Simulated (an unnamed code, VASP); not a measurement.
**Hf2N: VASP beside the unnamed code**

```xyz
18
Lattice="3.2274 0.0000 0.0000 0.0000 7.4890 0.0000 0.0000 0.0000 25.5526" Properties=species:S:1:pos:R:3 pbc="T T T"
Hf    0.0000    0.0000    7.6464
Hf    1.6137    5.2452    9.0270
Hf    1.6137    2.2438    9.0270
Hf    0.0000    0.0000   10.5694
Hf    0.0000    3.7445   11.2518
Hf    1.6137    1.5361   12.7763
Hf    1.6137    5.9529   12.7763
Hf    0.0000    3.7445   14.3008
Hf    0.0000    0.0000   14.9831
Hf    1.6137    5.2452   16.5256
Hf    1.6137    2.2438   16.5256
Hf    0.0000    0.0000   17.9062
N     0.0000    3.7445    8.9557
N     1.6137    0.0000    9.0683
N     0.0000    0.0000   12.7763
N     1.6137    3.7445   12.7763
N     0.0000    3.7445   16.5969
N     1.6137    0.0000   16.4843
```

Alike in both runs: functional PBEsol; k mesh 11 × 5 × 1; occupations gaussian, width 0.1 eV; no spin polarisation.

The unnamed code relaxed the structure, and its values are those at the end. VASP's run is a single point on that final structure, the one shown.

|  | VASP | unnamed code |
| --- | --- | --- |
| version | VASP 6.6.1 | unnamed code |
| potentials or method | VASP PAW PBE potentials, release 64 (Hf_pv, N) | scalar-relativistic, plane waves, PAW |
| plane-wave cutoff (eV) | 520 | 420 |
| valence electrons in the cell | 150 | 342 |

VASP gave:

```
gap on the k mesh at the Fermi level (eV) : none
rms of the force components (eV/Å)        : 0.023
```

Problem. Estimate the unnamed code's values.

Solution. gap on the k mesh at the Fermi level (eV): none; rms of the force components (eV/Å): 0.003.

VASP's potentials were made for PBE, not for PBEsol. A gap of «none» marks a metal or a gap that the smearing closes. VASP's potentials hold 150 valence electrons a cell and the unnamed code's 342, so a difference there can come from the potentials and not from the codes. The unnamed code's warnings: xc potential rough in thin density.

Spin-orbit coupling is off throughout.

Cost of the runs:

- unnamed code: 14 min of wall time on 4 threads of an Arm Neoverse V1, started by `dft run input.yaml --threads 4 --pin off --max-ram 9216MiB --backend cpu --events-out ev --progress --plain --runs-dir out`.

Each time is that of a single run on a host shared with other jobs, which can slow it. The unnamed code's time covers its whole relaxation, of 6 steps. The unnamed code was a development build. These times show the scale of the cost.
